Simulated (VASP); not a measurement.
# FeSi (P2_13) in VASP: relaxation of the atoms with LDA

Aim: the relaxation of the atoms of FeSi with LDA.

Program: VASP 6.6.1. These are calculated values, not measurements. Logs are shortened: lines on timing, memory, paths and dates and some standing lists are left out, and cuts for length are marked.

### 1 The cell of the first run

The structure is cubic, space group P2_13 (No. 198). The conventional cell has a = 4.325 Å, b = 4.325 Å, c = 4.325 Å, α = 90.00°, β = 90.00°, γ = 90.00°. Within 2.9 Å of Fe (site symmetry 3) lie 7 Si at 2.22 to 2.43 Å and 6 Fe at 2.65 Å. Si (site symmetry 3) has 7 Fe at 2.22 to 2.43 Å and 6 Si at 2.68 Å within 2.9 Å.

### 2 Relaxation of the atoms, LDA (10.11 Å³/atom)

Contents of INCAR:

```
SYSTEM = FeSi
PREC     = Accurate       ! precision mode
ENCUT    = 520            ! plane-wave cutoff, eV
EDIFF    = 1E-7           ! SCF threshold, eV
ISMEAR   = 0              ! smearing method
SIGMA    = 0.01           ! smearing width, eV
LREAL    = .FALSE.        ! projectors in reciprocal space
LASPH    = .TRUE.         ! aspherical terms in the spheres
NELM     = 120            ! most SCF steps
ALGO     = Normal         ! electronic algorithm
ISIF     = 2              ! what is computed and relaxed
LWAVE    = .FALSE.        ! write WAVECAR
LCHARG   = .FALSE.        ! write CHGCAR
IBRION   = 2              ! ionic algorithm
NSW      = 50             ! ionic steps
EDIFFG   = -0.01          ! ionic threshold
GGA_COMPAT= .FALSE.      
NELMIN   = 4
```

Contents of KPOINTS:

```
Automatic mesh
0
G
  8 8 8
  0 0 0
```

Contents of POSCAR:

```
FeSi
1.0
    4.3247859431      0.0000000000      0.0000000000
    0.0000000000      4.3247859431      0.0000000000
    0.0000000000      0.0000000000      4.3247859431
Fe Si
4 4
Direct
    0.1368145624      0.1368145624      0.1368145624
    0.3631854376      0.8631854376      0.6368145624
    0.6368145624      0.3631854376      0.8631854376
    0.8631854376      0.6368145624      0.3631854376
    0.8408089208      0.8408089208      0.8408089208
    0.6591910792      0.1591910792      0.3408089208
    0.3408089208      0.6591910792      0.1591910792
    0.1591910792      0.3408089208      0.6591910792
```

Potentials or basis: VASP PAW LDA potentials, release 64 (Fe, Si).

Launch:

```console
cat potpaw_LDA.64/Fe/POTCAR potpaw_LDA.64/Si/POTCAR > POTCAR
mpirun -np 1 vasp_std > vasp.out
```

OUTCAR:

```text
SYSTEM = FeSi
   PREC = Accurate
   ENCUT = 520
   EDIFF = 1E-7
   ISMEAR = 0
   LREAL = .FALSE.
   LASPH = .TRUE.
   NELM = 120
   ISIF = 2
   IBRION = 2
   NSW = 50
   EDIFFG = -0.01
   NELMIN = 4

 ion  position               nearest neighbor table
   1  0.137  0.137  0.137-   5 2.22   6 2.25   7 2.25   8 2.25   7 2.43   8 2.43   6 2.43   3 2.65
                             4 2.65   2 2.65   2 2.65   4 2.65   3 2.65
   2  0.363  0.863  0.637-   6 2.22   5 2.25   7 2.25   8 2.25   7 2.43   8 2.43   5 2.43   1 2.65
                             1 2.65   3 2.65   3 2.65   4 2.65   4 2.65
   3  0.637  0.363  0.863-   7 2.22   6 2.25   5 2.25   8 2.25   8 2.43   6 2.43   5 2.43   1 2.65
                             4 2.65   2 2.65   2 2.65   4 2.65   1 2.65
   4  0.863  0.637  0.363-   8 2.22   6 2.25   7 2.25   5 2.25   6 2.43   5 2.43   7 2.43   1 2.65
                             3 2.65   2 2.65   1 2.65   2 2.65   3 2.65
   5  0.841  0.841  0.841-   1 2.22   2 2.25   3 2.25   4 2.25   3 2.43   4 2.43   2 2.43   6 2.68
                             7 2.68   8 2.68   6 2.68   8 2.68   7 2.68
   6  0.659  0.159  0.341-   2 2.22   1 2.25   3 2.25   4 2.25   3 2.43   4 2.43   1 2.43   8 2.68
                             5 2.68   5 2.68   7 2.68   7 2.68   8 2.68
   7  0.341  0.659  0.159-   3 2.22   2 2.25   1 2.25   4 2.25   4 2.43   2 2.43   1 2.43   8 2.68
                             5 2.68   8 2.68   6 2.68   6 2.68   5 2.68
   8  0.159  0.341  0.659-   4 2.22   2 2.25   3 2.25   1 2.25   2 2.43   1 2.43   3 2.43   7 2.68
                             5 2.68   7 2.68   5 2.68   6 2.68   6 2.68

  LATTYP: Found a simple cubic cell.
 ALAT       =     4.3247859431

  Lattice vectors:

 A1 = (   4.3247859431,   0.0000000000,   0.0000000000)
 A2 = (   0.0000000000,   4.3247859431,   0.0000000000)
 A3 = (   0.0000000000,   0.0000000000,   4.3247859431)

Analysis of symmetry for initial positions (statically):
=====================================================================
 Subroutine PRICEL returns:
 Original cell was already a primitive cell.

 Routine SETGRP: Setting up the symmetry group for a
 simple cubic supercell.

 Subroutine GETGRP returns: Found 12 space group operations
 (whereof  3 operations were pure point group operations)
 out of a pool of 48 trial point group operations.

The static configuration has the point symmetry C_3 .
 The point group associated with its full space group is T   .

Analysis of symmetry for dynamics (positions and initial velocities):
=====================================================================
 Subroutine PRICEL returns:
 Original cell was already a primitive cell.

 Routine SETGRP: Setting up the symmetry group for a
 simple cubic supercell.

 Subroutine GETGRP returns: Found 12 space group operations
 (whereof  3 operations were pure point group operations)
 out of a pool of 48 trial point group operations.

The dynamic configuration has the point symmetry C_3 .
 The point group associated with its full space group is T   .

 Subroutine INISYM returns: Found 12 space group operations
 (whereof  3 operations are pure point group operations),
 and found     1 'primitive' translations

----------------------------------------------------------------------------------------

                                     Primitive cell

  volume of cell :      80.8898

  direct lattice vectors                    reciprocal lattice vectors
     4.324785943  0.000000000  0.000000000     0.231225317  0.000000000  0.000000000
     0.000000000  4.324785943  0.000000000     0.000000000  0.231225317  0.000000000
     0.000000000  0.000000000  4.324785943     0.000000000  0.000000000  0.231225317

  length of vectors
     4.324785943  4.324785943  4.324785943     0.231225317  0.231225317  0.231225317

  position of ions in fractional coordinates (direct lattice)
     0.136814562  0.136814562  0.136814562
     0.363185438  0.863185438  0.636814562
     0.636814562  0.363185438  0.863185438
     0.863185438  0.636814562  0.363185438
     0.840808921  0.840808921  0.840808921
     0.659191079  0.159191079  0.340808921
     0.340808921  0.659191079  0.159191079
     0.159191079  0.340808921  0.659191079

  ion indices of the primitive-cell ions
   primitive index   ion index
                 1           1
                 2           2
                 3           3
                 4           4
                 5           5
                 6           6
                 7           7
                 8           8

----------------------------------------------------------------------------------------

 KPOINTS: Automatic mesh

Automatic generation of k-mesh.
 Grid dimensions read from file:
 generate k-points for:    8    8    8

 Generating k-lattice:

  Cartesian coordinates                     Fractional coordinates (reciprocal lattice)
     0.028903165  0.000000000  0.000000000     0.125000000  0.000000000  0.000000000
     0.000000000  0.028903165  0.000000000     0.000000000  0.125000000  0.000000000
     0.000000000  0.000000000  0.028903165     0.000000000  0.000000000  0.125000000

  Length of vectors
     0.028903165  0.028903165  0.028903165

  Shift w.r.t. Gamma in fractional coordinates (k-lattice)
     0.000000000  0.000000000  0.000000000

 Subroutine IBZKPT returns following result:
 ===========================================

 Found     45 irreducible k-points:

 Following reciprocal coordinates:
            Coordinates               Weight
  0.000000  0.000000  0.000000      1.000000
  0.125000  0.000000  0.000000      6.000000
  0.250000  0.000000  0.000000      6.000000
  0.375000  0.000000  0.000000      6.000000
  0.500000  0.000000  0.000000      3.000000
  0.125000  0.125000  0.000000     12.000000
[... 16 lines left out ...]
  0.250000  0.125000  0.125000     24.000000
  0.375000  0.125000  0.125000     24.000000
 [... further k-points ...]
   k-points           NKPTS =     45   k-points in BZ     NKDIM =     45   number of bands    NBANDS=     29
   number of dos      NEDOS =    301   number of ions     NIONS =      8
   total plane-waves  NPLWV =  32768
   dimension x,y,z NGX =    32 NGY =   32 NGZ =   32
   dimension x,y,z NGXF=    64 NGYF=   64 NGZF=   64
   ions per type =               4   4
   NGX,Y,Z   is equivalent  to a cutoff of  12.30, 12.30, 12.30 a.u.
   NGXF,Y,Z  is equivalent  to a cutoff of  24.60, 24.60, 24.60 a.u.
 SYSTEM =  FeSi
   PREC   = accura    normal or accurate (medium, high low for compatibility)
   ISTART =      0    job   : 0-new  1-cont  2-samecut
   ICHARG =      2    charge: 1-file 2-atom 10-const
   ISPIN  =      1    spin polarized calculation?
   LNONCOLLINEAR =      F non collinear calculations
   LSORBIT =      F    spin-orbit coupling
   LASPH  =      T    aspherical Exc in radial PAW
   ENCUT  =  520.0 eV  38.22 Ry    6.18 a.u.   8.04  8.04  8.04*2*pi/ulx,y,z
   NELM   =    120;   NELMIN=  4; NELMDL= -5     # of ELM steps
   EDIFF  = 0.1E-06   stopping-criterion for ELM
   LREAL  =      F    real-space projection
   EDIFFG = -.1E-01   stopping-criterion for IOM
   NSW    =     50    number of steps for IOM
   IBRION =      2    ionic relax: 0-MD 1-quasi-New 2-CG
   NFREE  =      1    steps in history (QN), initial steepest desc. (CG)
   ISIF   =      2    stress and relaxation
   ISYM   =      2    0-nonsym 1-usesym 2-fastsym
   POTIM  = 0.5000    time-step for ionic-motion
   TEBEG  =    0.0;   TEEND  =   0.0 temperature during run
   PSTRESS=    0.0 pullay stress
   NELECT =      48.0000    total number of electrons
   NUPDOWN=      -1.0000    fix difference up-down
   EMIN   =  10.00;   EMAX   =-10.00  energy-range for DOS
   EFERMI =   0.00;   METHOD = LEGACY
   ISMEAR =     0;   SIGMA  =   0.01  broadening in eV -4-tet -1-fermi 0-gaus
   EFERMI_NEDOS =   21; number of points for ismear=-14 and -15
   IALGO  =     38    algorithm
   IMIX   =      4    mixing-type and parameters
     AMIX     =   0.40;   BMIX     =  1.00
     AMIX_MAG =   1.60;   BMIX_MAG =  1.00
  volume/ion in A,a.u.               =      10.11        68.23
  Fermi-wavevector in a.u.,A,eV,Ry     =   1.375701  2.599697 25.749739  1.892552
  Thomas-Fermi vector in A             =   2.501013
   LORBIT       =      0    0 simple, 1 ext, 2 COOP (PROOUT), +10 PAW based schemes
   GGA     = CA    functional components
   LHFCALC =     F    Hartree Fock is set to
   AEXX    =    0.0000 exact exchange contribution
   IVDW    =     0    specifies the selected vdW correction
   LEPSILON=     F    determine dielectric tensor
   LRPA    =     F    only Hartree local field effects (RPA)
 conjugate gradient relaxation of ions
 non-spin polarized calculation
 Gauss-broadening in eV      SIGMA  =   0.01
  energy-cutoff  :      520.00
  volume of cell :       80.89
 maximum number of plane-waves:      2224
   NGX = 17   NGY = 17   NGZ = 17

--------------------------------------- Ionic step        1  -------------------------------------------

 number of electron      48.0000005 magnetization

 Free energy of the ion-electron system (eV)
  ---------------------------------------------------
  ext. energy  EPLUGINS =         0.00000000
  ---------------------------------------------------
  free energy    TOTEN  =       -66.47424294 eV

  energy without entropy =      -66.47424294  energy(sigma->0) =      -66.47424294

------------------------ aborting loop because EDIFF is reached ----------------------------------------

  FORCE on cell =-STRESS in cart. coord.  units (eV):
  Direction    XX          YY          ZZ          XY          YZ          ZX
  --------------------------------------------------------------------------------------
  -------------------------------------------------------------------------------------
  Total        4.8673260      4.8673260      4.8673260     -0.0000000      0.0000000      0.0000000
  in kB       96.4066879     96.4066879     96.4066879     -0.0000000      0.0000000      0.0000000
  external PRESSURE =      96.4066879 kB  Pullay stress =       0.0000000 kB
[... 69 lines left out ...]
  energy  without entropy=      -66.4793367397  energy(sigma->0) =      -66.47933674

--------------------------------------- Ionic step        3  -------------------------------------------

 number of electron      47.9999999 magnetization

 Free energy of the ion-electron system (eV)
  ---------------------------------------------------
  ext. energy  EPLUGINS =         0.00000000
  ---------------------------------------------------
  free energy    TOTEN  =       -66.47985089 eV

  energy without entropy =      -66.47985089  energy(sigma->0) =      -66.47985089

 E-fermi :  10.8732     XC(G=0): -13.3923

 val. band max:       10.7944430374   @ k =   0.2500   0.1250   0.1250
 cond. band min:      10.9182372212   @ k =   0.3750   0.1250   0.1250
 fundamental gap:      0.1237941838
 Fermi energy:        10.8731739846

 k-point     1 :       0.0000    0.0000    0.0000
  band No.  band energies     occupation
      1      -3.0552      2.00000
      2       2.5555      2.00000
      3       2.5555      2.00000
      4       2.5555      2.00000
      5       5.4163      2.00000
      6       5.4163      2.00000
[... 757 lines left out ...]
     28      13.2409      0.00000
     29      13.5710      0.00000

 [... further k-points ...]

------------------------ aborting loop because EDIFF is reached ----------------------------------------

  FORCE on cell =-STRESS in cart. coord.  units (eV):
  Direction    XX          YY          ZZ          XY          YZ          ZX
  --------------------------------------------------------------------------------------
  -------------------------------------------------------------------------------------
  Total        4.5830007      4.5830007      4.5830007      0.0000000     -0.0000000      0.0000000
  in kB       90.7750834     90.7750834     90.7750834      0.0000000     -0.0000000      0.0000000
  external PRESSURE =      90.7750834 kB  Pullay stress =       0.0000000 kB
[... 23 lines left out ...]
  FREE ENERGIE OF THE ION-ELECTRON SYSTEM (eV)
  ---------------------------------------------------
  free  energy   TOTEN  =       -66.4798508871 eV

  energy  without entropy=      -66.4798508871  energy(sigma->0) =      -66.47985089

 reached required accuracy - stopping structural energy minimisation
```

Wall time 4.7 min (1 thread of Intel Xeon 8259CL, shared host); peak memory 0.18 GiB.

What came out:

```yaml
Free_energy: -66.4799 eV
Energy_gained_by_relaxing: 0.7 meV/atom
Ionic_steps: 3
Pressure_after_relaxing: 9.1 GPa
Band_gap_on_the_k_mesh: 0.12 eV (least direct gap 0.15 eV)
```

The path:
| step | energy change (eV) | largest force (eV/Å) | pressure (GPa) |
| --- | --- | --- | --- |
| 1 | 0.0000 | 0.1871 | 9.64 |
| 2 | -0.0051 | 0.0567 | 9.24 |
| 3 | -0.0056 | 0.0012 | 9.08 |

Final structure:
```cif
data_structure
_symmetry_space_group_name_H-M 'P 1'
_symmetry_Int_Tables_number 1
_cell_length_a 4.3248
_cell_length_b 4.3248
_cell_length_c 4.3248
_cell_angle_alpha 90.000
_cell_angle_beta 90.000
_cell_angle_gamma 90.000
_cell_volume 80.89
loop_
_atom_site_label
_atom_site_type_symbol
_atom_site_fract_x
_atom_site_fract_y
_atom_site_fract_z
_atom_site_occupancy
Fe1 Fe 0.13854 0.13854 0.13854 1
Fe2 Fe 0.36146 0.86146 0.63854 1
Fe3 Fe 0.63854 0.36146 0.86146 1
Fe4 Fe 0.86146 0.63854 0.36146 1
Si1 Si 0.84149 0.84149 0.84149 1
Si2 Si 0.65851 0.15851 0.34149 1
Si3 Si 0.34149 0.65851 0.15851 1
Si4 Si 0.15851 0.34149 0.65851 1
```

A k mesh can miss the band edges. Spin polarisation is off, so any magnetic state and its effect on volume and gap are missing.
